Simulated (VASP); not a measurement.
# CdS (P3m1) in VASP: further runs, part 2 of 2

VASP 6.6.1. Earlier steps stand in the parts before.

## (3) Relaxation of cell and atoms, PBEsol+D4

Contents of INCAR:

```
ALGO = Normal
EDIFF = 1E-6
EDIFFG = -0.01
ENCUT = 600
GGA = PS
IBRION = 2
ISIF = 3
ISMEAR = -1
IVDW = 13
LASPH = T
LCHARG = F
LREAL = F
LWAVE = F
NELM = 80
NSW = 60
PREC = Accurate
SIGMA = 0.05
```

Contents of KPOINTS:

```
k-points
0
Gamma
  7 7 5
```

Contents of POSCAR:

```
CdS
1.0
    4.2611695877      0.0000000000      0.0000000000
   -2.1305847939      3.6902811128      0.0000000000
    0.0000000000      0.0000000000      5.8041729400
Cd S
1 1
Direct
    0.0000000000      0.0000000000      0.4426919200
    0.6666666667      0.3333333333      0.4343080800
```

Potentials or basis: VASP PAW PBE potentials, release 64 (Cd, S).

The run is started by

```sh
$ cat potpaw_PBE.64/Cd/POTCAR potpaw_PBE.64/S/POTCAR > POTCAR
$ mpirun -np 1 vasp_std > vasp.out
```

OUTCAR:

```text
EDIFF = 1E-6
   EDIFFG = -0.01
   ENCUT = 600
   GGA = PS
   IBRION = 2
   ISIF = 3
   ISMEAR = -1
   IVDW = 13
   LASPH = T
   LREAL = F
   NELM = 80
   NSW = 60
   PREC = Accurate

 ion  position               nearest neighbor table
   1  0.000  0.000  0.443-   2 2.46   2 2.46   2 2.46
   2  0.667  0.333  0.434-   1 2.46   1 2.46   1 2.46

  LATTYP: Found a hexagonal cell.
 ALAT       =     4.2611695877
 C/A-ratio  =     1.3621079426

  Lattice vectors:

 A1 = (   4.2611695877,   0.0000000000,   0.0000000000)
 A2 = (  -2.1305847939,   3.6902811128,   0.0000000000)
 A3 = (   0.0000000000,   0.0000000000,   5.8041729400)

Analysis of symmetry for initial positions (statically):
=====================================================================
 Subroutine PRICEL returns:
 Original cell was already a primitive cell.

 Routine SETGRP: Setting up the symmetry group for a
 hexagonal supercell.

 Subroutine GETGRP returns: Found  6 space group operations
 (whereof  6 operations were pure point group operations)
 out of a pool of 24 trial point group operations.

The static configuration has the point symmetry C_3v.

Analysis of symmetry for dynamics (positions and initial velocities):
=====================================================================
 Subroutine PRICEL returns:
 Original cell was already a primitive cell.

[... 145 lines left out ...]

--------------------------------------- Ionic step        1  -------------------------------------------

 number of electron      17.9999999 magnetization

 Free energy of the ion-electron system (eV)
  ---------------------------------------------------
  ext. energy  EPLUGINS =         0.00000000
  ---------------------------------------------------
  free energy    TOTEN  =        -6.17351546 eV

  energy without entropy =       -6.17351542  energy(sigma->0) =       -6.17351544

------------------------ aborting loop because EDIFF is reached ----------------------------------------

  DFT-D4 for vdW energy calculation

  Edisp (eV):   -0.18867
[... 882 lines left out ...]
      2      -5.9795      2.00000
      3      -5.8985      2.00000
      4      -5.8750      2.00000
      5      -5.8252      2.00000
      6      -4.8096      2.00000
      7      -1.1309      2.00000
      8      -0.0739      2.00000
      9       1.1684      2.00000
     10       4.8482      0.00000
     11       7.5117      0.00000
     12       9.9519      0.00000
     13      11.5994      0.00000

 [... further k-points ...]

[... ionic steps 4 to 50 ...]

--------------------------------------- Ionic step       51  -------------------------------------------

 number of electron      17.9999999 magnetization

------------------------ aborting loop because EDIFF is reached ----------------------------------------
[... 75 lines left out ...]
--------------------------------------- Ionic step       53  -------------------------------------------

 number of electron      17.9999999 magnetization

 Free energy of the ion-electron system (eV)
  ---------------------------------------------------
  ext. energy  EPLUGINS =         0.00000000
  ---------------------------------------------------
  free energy    TOTEN  =        -6.15631828 eV

  energy without entropy =       -6.15631321  energy(sigma->0) =       -6.15631574

 E-fermi :   1.2154     XC(G=0):  -8.9136

 val. band max:        0.7217268748   @ k =   0.2857   0.2857   0.0000
 cond. band min:       1.5845557240   @ k =   0.0000   0.0000   0.0000
 fundamental gap:      0.8628288492
 Fermi energy:         1.2154435617
[... 417 lines left out ...]
  FREE ENERGIE OF THE ION-ELECTRON SYSTEM (eV)
  ---------------------------------------------------
  free  energy   TOTEN  =        -6.4925526639 eV

  energy  without entropy=       -6.4925475917  energy(sigma->0) =       -6.49255013

 reached required accuracy - stopping structural energy minimisation
```

CONTCAR:

```text
CdS
   1.00000000000000
     4.0741521122965754    0.0000000000025490   -0.0000000000000019
    -2.0370760561938996    3.5283192281453419    0.0000000000000036
    -0.0000000000000019    0.0000000000000004    3.7941910572496127
  Cd              S
     1     1
Direct
     0.0000000000000000    0.0000000000000000    0.5259114506560304
     0.6666666667000030    0.3333333332999970    0.3510885493439722

  0.00000000E+00  0.00000000E+00  0.00000000E+00
  0.00000000E+00  0.00000000E+00  0.00000000E+00
```

Wall time 16 min (1 thread of Intel Xeon Platinum 8488C (Sapphire Rapids), shared host); peak memory 0.3 GiB.

Results:

| Item | Value |
| --- | --- |
| Free energy | -6.4926 eV |
| Relaxed volume | 27.27 Å³/atom |
| Relaxed cell | a = 4.074 Å, b = 4.074 Å, c = 3.794 Å, α = 90.00°, β = 90.00°, γ = 120.00° |
| Space group after relaxing (to 0.05 Å) | P3m1 (No. 156) |
| Energy gained by relaxing | 65.2 meV/atom |
| Ionic steps | 53 |
| Pressure after relaxing | 0.0 GPa |
| Largest force after relaxing | 0.004 eV/Å |
| Band gap on the k mesh | 0.86 eV, indirect (least direct gap 1.19 eV) |
| Dispersion energy per atom | -0.168 eV |

Forces on the atoms (eV/Å):
```
Cd   0.000  0.000  0.004
S    0.000  0.000 -0.004
```

Step by step:
| step | energy change (eV) | largest force (eV/Å) | pressure (GPa) | volume (Å³) |
| --- | --- | --- | --- | --- |
| 1 | 0.0000 | 0.0140 | -1.67 | 91.27 |
| 3 | -0.0247 | 0.0003 | -0.13 | 87.78 |
| 5 | -0.0259 | 0.0002 | -0.10 | 87.24 |
| 7 | -0.0378 | 0.0015 | -0.09 | 83.05 |
| 9 | -0.0953 | 0.0085 | -0.06 | 66.33 |
| 11 | -0.0996 | 0.0097 | -0.02 | 64.65 |
| 13 | -0.1027 | 0.0111 | 0.06 | 62.24 |
| 15 | -0.0922 | 0.0064 | -1.50 | 63.22 |
| 17 | -0.1028 | 0.0118 | -0.01 | 61.81 |
| 19 | -0.1028 | 0.0113 | 0.01 | 61.80 |
| 21 | -0.1028 | 0.0107 | 0.02 | 61.81 |
| 23 | -0.1032 | 0.0207 | -0.09 | 62.53 |
| 25 | -0.1035 | 0.0297 | -0.26 | 63.61 |
| 27 | -0.1035 | 0.0310 | -0.24 | 63.66 |
| 29 | -0.1037 | 0.0340 | -0.20 | 63.86 |
| 31 | -0.1038 | 0.0413 | -0.08 | 64.66 |
| 33 | -0.1040 | 0.0401 | -0.11 | 64.26 |
| 35 | -0.1053 | 0.0442 | -0.05 | 64.11 |
| 37 | -0.1102 | 0.0375 | 0.03 | 63.48 |
| 39 | -0.1113 | 0.0189 | -0.03 | 63.22 |
| 41 | -0.1132 | 0.0259 | -0.61 | 62.94 |
| 43 | -0.1173 | 0.0360 | -0.61 | 61.59 |
| 45 | -0.1284 | 0.0647 | -0.69 | 55.64 |
| 47 | -0.1300 | 0.0084 | -0.04 | 54.91 |
| 49 | -0.1302 | 0.0017 | 0.01 | 54.75 |
| 51 | -0.1304 | 0.0076 | 0.04 | 54.50 |
| 53 | -0.1304 | 0.0036 | 0.00 | 54.54 |

Final structure:
```cif
data_structure
_symmetry_space_group_name_H-M 'P 1'
_symmetry_Int_Tables_number 1
_cell_length_a 4.0742
_cell_length_b 4.0742
_cell_length_c 3.7942
_cell_angle_alpha 90.000
_cell_angle_beta 90.000
_cell_angle_gamma 120.000
_cell_volume 54.54
loop_
_atom_site_label
_atom_site_type_symbol
_atom_site_fract_x
_atom_site_fract_y
_atom_site_fract_z
_atom_site_occupancy
Cd1 Cd 0.00000 0.00000 0.52591 1
S1 S 0.66667 0.33333 0.35109 1
```

Levels at points of the mesh, in eV from the valence-band top:
```csv
k point,band 7,band 8,band 9,band 10,band 11,band 12
"(0.00, 0.00, 0.00)",-0.73,-0.33,-0.33,0.86,5.80,6.42
```

Caveat: the volume moved by over 15 % at a fixed basis, so the end points are rough; the PAW data sets were made with another functional, which shifts forces and pressure a little. As with any semilocal functional, this PBEsol gap is likely too small.

## (4) Relaxation of cell and atoms, RPBE+D3(BJ)

Contents of INCAR:

```
PREC     = Accurate       # precision mode
ENCUT    = 600            # plane-wave cutoff, eV
EDIFF    = 1E-6           # SCF threshold, eV
ISMEAR   = -1             # smearing method
SIGMA    = 0.05           # smearing width, eV
LREAL    = F              # projectors in reciprocal space
LASPH    = T              # aspherical terms in the spheres
NELM     = 100            # most SCF steps
ALGO     = Normal         # electronic algorithm
ISIF     = 3              # what is computed and relaxed
LWAVE    = F              # write WAVECAR
LCHARG   = F              # write CHGCAR
GGA      = RP             # functional
IVDW     = 12             # dispersion correction
IBRION   = 2              # ionic algorithm
NSW      = 60             # ionic steps
EDIFFG   = -0.01          # ionic threshold
```

Contents of KPOINTS:

```
regular mesh
0
Gamma
  7 7 5
```

POSCAR is that of step 3.

The run is started by

```sh
$ cat potpaw_PBE.64/Cd/POTCAR potpaw_PBE.64/S/POTCAR > POTCAR
$ mpirun -np 1 vasp_std > vasp.out
```

Run time: 22 min. Hardware: 1 thread of Intel Xeon Platinum 8488C (Sapphire Rapids), shared host; peak memory 0.31 GiB.

It converged, with:

```yaml
Free_energy: -7.9555 eV
Relaxed_volume: 18.02 Å³/atom
Relaxed_cell: a = 3.538 Å, b = 3.538 Å, c = 3.324 Å, α = 90.00°, β = 90.00°, γ = 120.00°
Space_group_after_relaxing_to_0.05_Å: P-6m2 (No. 187)
Energy_gained_by_relaxing: 641.2 meV/atom
Ionic_steps: 59
Pressure_after_relaxing: 0.0 GPa
Largest_force_after_relaxing: 0.005 eV/Å
Band_gap_on_the_k_mesh: 0.39 eV, indirect (least direct gap 1.15 eV)
Dispersion_energy_per_atom: -1.809 eV
```

Forces in eV/Å, atoms in the order of the input:
```
Cd   0.000  0.000 -0.005
S    0.000  0.000  0.005
```

The path:
```tsv
step	energy change (eV)	largest force (eV/Å)	pressure (GPa)	volume (Å³)
1	0.0000	0.0097	-1.53	91.27
3	-0.0200	0.0046	-0.13	88.10
5	-0.0261	0.0055	-0.13	86.00
7	-0.0598	0.0105	-0.18	76.59
9	0.2757	0.0616	13.42	39.23
11	-0.1375	0.0411	0.18	50.82
13	-0.1635	0.0313	-0.47	54.78
15	-0.1642	0.0355	-0.02	54.15
17	-0.1642	0.0357	0.00	54.11
19	-0.1652	0.0535	0.05	54.42
21	-0.1697	0.1183	0.10	55.65
23	-0.1796	0.0897	-0.95	60.43
25	-0.1833	0.1500	-0.56	59.38
27	-0.1832	0.1677	-0.39	58.86
29	-0.1837	0.1624	-0.45	59.01
31	-0.1846	0.1333	-0.74	59.59
33	-0.1873	0.1352	-0.73	59.40
35	-0.1995	0.1396	-0.71	58.57
37	-0.2507	0.1025	-1.52	55.35
39	-0.8292	0.1411	-12.88	43.62
41	-0.8852	0.3032	-11.12	42.69
43	-1.0514	0.1549	-10.69	40.81
45	-1.1468	0.3252	-7.63	39.00
47	-1.2628	0.4390	0.97	35.73
49	-1.2815	0.0369	0.23	36.05
51	-1.2823	0.0265	-0.22	36.15
53	-1.2825	0.0013	-0.03	36.05
55	-1.2825	0.0036	-0.02	36.06
57	-1.2825	0.0038	-0.05	36.07
59	-1.2825	0.0055	0.05	36.04
```

Final structure:
```
Cd S
1.0
     3.53833    0.00000    0.00000
    -1.76917    3.06428    0.00000
     0.00000    0.00000    3.32392
Cd S
1 1
Direct
  0.00000 0.00000 0.68865
  0.66667 0.33333 0.18835
```

Levels at points of the mesh, in eV from the valence-band top:
| k point | band 6 | band 7 | band 8 | band 9 | band 10 | band 11 | band 12 | band 13 |
| --- | --- | --- | --- | --- | --- | --- | --- | --- |
| (0.00, 0.00, 0.00) | -8.27 | -1.82 | -0.71 | -0.71 | 0.58 | 6.46 | 6.92 | 6.92 |

Caveat: the volume moved by over 15 % at a fixed basis, so the end points are rough; the PAW data sets were made with another functional, which shifts forces and pressure a little. A k mesh can miss the band edges.

## (5) Relaxation of cell and atoms, RPBE+D4

Contents of INCAR:

```
SYSTEM = CdS
ALGO     = Normal         ! electronic algorithm
EDIFF    = 1E-6           ! SCF threshold, eV
EDIFFG   = -0.01          ! ionic threshold
ENCUT    = 600            ! plane-wave cutoff, eV
GGA      = RP             ! functional
IBRION   = 2              ! ionic algorithm
ISIF     = 3              ! what is computed and relaxed
ISMEAR   = -1             ! smearing method
IVDW     = 13             ! dispersion correction
LASPH    = .True.         ! aspherical terms in the spheres
LCHARG   = .False.        ! write CHGCAR
LREAL    = .False.        ! projectors in reciprocal space
LWAVE    = .False.        ! write WAVECAR
NELM     = 60             ! most SCF steps
NSW      = 60             ! ionic steps
PREC     = Accurate       ! precision mode
SIGMA    = 0.05           ! smearing width, eV
```

Contents of KPOINTS:

```
k-points
0
Gamma
  7 7 5
  0 0 0
```

POSCAR is that of step 4.

The run is started by

```sh
$ cat potpaw_PBE.64/Cd/POTCAR potpaw_PBE.64/S/POTCAR > POTCAR
$ mpirun -np 1 vasp_std > vasp.out
```

Run time: 20 min. Hardware: 1 thread of Intel Xeon Platinum 8488C (Sapphire Rapids), shared host; peak memory 0.28 GiB.

Results (log left out):

* Free energy: -6.2857 eV
* Relaxed volume: 20.52 Å³/atom
* Relaxed cell: a = 3.714 Å, b = 3.714 Å, c = 3.434 Å, α = 90.00°, β = 90.00°, γ = 120.00°
* Space group after relaxing (to 0.05 Å): P-6m2 (No. 187)
* Energy gained by relaxing: 226.3 meV/atom
* Ionic steps: 58
* Pressure after relaxing: 0.1 GPa
* Largest force after relaxing: 0.005 eV/Å
* Dispersion energy per atom: -0.778 eV

Forces in eV/Å, atoms in the order of the input:
```
Cd   0.000  0.000  0.005
S    0.000  0.000 -0.005
```

The path:
| step | energy change (eV) | largest force (eV/Å) | pressure (GPa) | volume (Å³) |
| --- | --- | --- | --- | --- |
| 1 | 0.0000 | 0.0043 | -0.23 | 91.27 |
| 3 | -0.0018 | 0.0080 | 0.12 | 89.57 |
| 5 | -0.0045 | 0.0081 | 0.07 | 88.68 |
| 7 | -0.0172 | 0.0082 | -0.18 | 84.66 |
| 9 | -0.0674 | 0.0149 | -1.44 | 68.15 |
| 11 | -0.0685 | 0.0159 | -1.52 | 67.14 |
| 13 | -0.0711 | 0.0181 | -1.47 | 66.01 |
| 15 | -0.0735 | 0.0233 | -1.30 | 63.51 |
| 17 | -0.0796 | 0.0268 | -0.83 | 63.25 |
| 19 | -0.0836 | 0.0334 | 0.01 | 62.80 |
| 21 | -0.0836 | 0.0320 | -0.04 | 62.81 |
| 23 | -0.0837 | 0.0364 | -0.02 | 62.78 |
| 25 | -0.0845 | 0.0463 | -0.01 | 62.62 |
| 27 | -0.0893 | 0.0847 | -0.01 | 62.01 |
| 29 | -0.1248 | 0.1210 | -0.79 | 59.57 |
| 31 | -0.1441 | 0.0101 | -2.13 | 57.57 |
| 33 | -0.1445 | 0.0357 | -2.38 | 57.32 |
| 35 | -0.1446 | 0.0372 | -2.39 | 57.30 |
| 37 | -0.1448 | 0.0414 | -2.43 | 57.23 |
| 39 | -0.1456 | 0.0635 | -2.60 | 56.96 |
| 41 | -0.1469 | 0.0922 | -2.86 | 56.53 |
| 43 | -0.1540 | 0.0905 | -2.77 | 55.99 |
| 45 | -0.1808 | 0.0697 | -2.55 | 53.87 |
| 47 | -0.3122 | 0.2306 | -1.62 | 45.94 |
| 49 | -0.3543 | 0.3574 | -0.22 | 43.71 |
| 51 | -0.4058 | 0.0483 | 5.46 | 38.73 |
| 53 | -0.4404 | 0.0796 | 2.15 | 40.12 |
| 55 | -0.4524 | 0.0060 | -0.18 | 41.19 |
| 57 | -0.4525 | 0.0072 | -0.06 | 41.12 |
| 58 | -0.4525 | 0.0054 | 0.06 | 41.03 |

Final structure:
```cif
data_structure
_symmetry_space_group_name_H-M 'P 1'
_symmetry_Int_Tables_number 1
_cell_length_a 3.7142
_cell_length_b 3.7142
_cell_length_c 3.4343
_cell_angle_alpha 90.000
_cell_angle_beta 90.000
_cell_angle_gamma 120.000
_cell_volume 41.03
loop_
_atom_site_label
_atom_site_type_symbol
_atom_site_fract_x
_atom_site_fract_y
_atom_site_fract_z
_atom_site_occupancy
Cd1 Cd 0.00000 0.00000 0.68802 1
S1 S 0.66667 0.33333 0.18898 1
```

Levels at points of the mesh, in eV from the Fermi level:
```csv
k point,band 5,band 6,band 7,band 8,band 9,band 10,band 11,band 12,band 13
"(0.00, 0.00, 0.00)",-8.15,-8.15,-1.47,-0.82,-0.82,-0.06,6.62,6.69,6.69
```

Caveat: the volume moved by over 15 % at a fixed basis, so the end points are rough; the PAW data sets were made with another functional, which shifts forces and pressure a little; pairwise dispersion overbinds metals, which lowers pressure and volume.

## (6) Overview

```tsv
task	level	cell	cutoff (eV)	smearing	gap on the mesh (eV)	pressure (GPa)	relaxed volume (Å³/atom)	largest force (eV/Å)
single point	PBE	as given	520	gaussian 0.029 eV	1.47	-0.1	-	-
relaxation of cell and atoms	PBEsol+D4	relaxed	600	fermi-dirac 0.05 eV	0.86	0.0	27.27	-
relaxation of cell and atoms	RPBE+D3(BJ)	relaxed	600	fermi-dirac 0.05 eV	0.39	0.0	18.02	0.01
relaxation of cell and atoms	RPBE+D4	relaxed	600	fermi-dirac 0.05 eV	-	0.1	20.52	0.01
```

Alike in all rows: potentials or basis VASP PAW PBE potentials, release 64 (Cd, S); no spin polarisation; k mesh 7 × 7 × 5.

Caveats: the volume moved by over 15 % at a fixed basis, so the end points are rough (some runs); the PAW data sets were made with another functional, which shifts forces and pressure a little (some runs); pairwise dispersion overbinds metals, which lowers pressure and volume (some runs).

Total energies depend on the potentials used, so only differences within one code and one set of settings carry meaning.
